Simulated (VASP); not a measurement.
Runs of VASP 6.6.1 on Fe2Si. The structure is that of space group I4/mmm (No. 139), or close to it. The cells are those of the table. 

```csv
cell,gap on the mesh (eV),pressure (GPa),moment (μB),largest force (eV/Å)
"a = 4.744 Å, angles 147.7, 147.7, 46.3°, 3 atoms",none,7.4,2.19,0.28
"a = 4.778 Å, angles 147.7, 147.7, 46.3°, 3 atoms",none,1.7,(c),0.25
"a = 4.938 Å, angles 147.7, 147.7, 46.3°, 3 atoms",none,(b),2.56,0.06
"a = 4.907 Å, angles 147.7, 147.7, 46.3°, 3 atoms",none,(a),2.49,0.09
```

Alike in all rows: task single point; level PBEsol; potentials or basis VASP PAW PBE potentials, release 64 (Fe, Si); spin collinear, ferromagnetic start; k mesh 14 × 14 × 14; cutoff (eV) 520; smearing fermi-dirac 0.05 eV.

Fill in the values left out.

(a) -15.4; (b) -18.5; (c) 2.25.

Caveats: the PAW data sets were made with another functional, which shifts forces and pressure a little; the cell stands under tension (at least some runs); the cell stands under pressure (at least some runs).

A gap of «none» marks levels without a gap at the run's occupations.

Time and hardware: 4 timed runs behind this (PBEsol single point; inputs of 3 atoms) took 7.7 to 11 min of wall time each, on one MPI rank of AMD EPYC 9R45 (Zen 5) or Intel Xeon 6975P-C (Granite Rapids). Launch command: `mpirun -np 1 vasp_std > vasp.out`. The hosts were shared, so the times are rough.
